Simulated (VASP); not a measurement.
# InAs: single point with PBE+D3(BJ)

The system is InAs, a slab with vacuum.

```
CELL_PARAMETERS angstrom
4.34200 0.00000 0.00000
-2.17100 3.76028 0.00000
0.00000 0.00000 28.00000
ATOMIC_POSITIONS crystal
In 0.33333 0.66667 0.50000
As 0.66667 0.33333 0.50000
```

```yaml
Program: VASP 6.6.1
Task: single point
Functional: PBE
Dispersion: D3(BJ)
Potentials_or_basis: VASP PAW PBE potentials, release 64 (In_d, As)
Cutoff: 400 eV
k_mesh: 9 × 9 × 1
Occupations: gaussian, width 0.01 eV
Spin: no spin polarisation
Dipole_correction: yes
Further_INCAR_settings: ALGO = Normal; EDIFF = 1e-06; NBANDS = 16; NELMDL = -8
```

| Quantity | Value |
| --- | --- |
| Band gap on the k mesh | zero (bands 9 and 10 overlap by 0.25 eV) |
| Dispersion energy per atom | -0.134 eV |

Levels at points of the mesh, in eV from the Fermi level:
```csv
k point,band 6,band 7,band 8,band 9,band 10,band 11,band 12,band 13
"(0.00, 0.00, 0.00)",-10.86,-1.77,-0.64,-0.64,-0.25,4.06,4.56,4.56
```

Wall time 63 s on 1 thread of Intel(R) Xeon(R) 6975P-C (Granite Rapids), on a shared host, peak memory 0.4 GiB.

Caveat: spin-orbit coupling is left out, which moves the levels of the heavy elements.
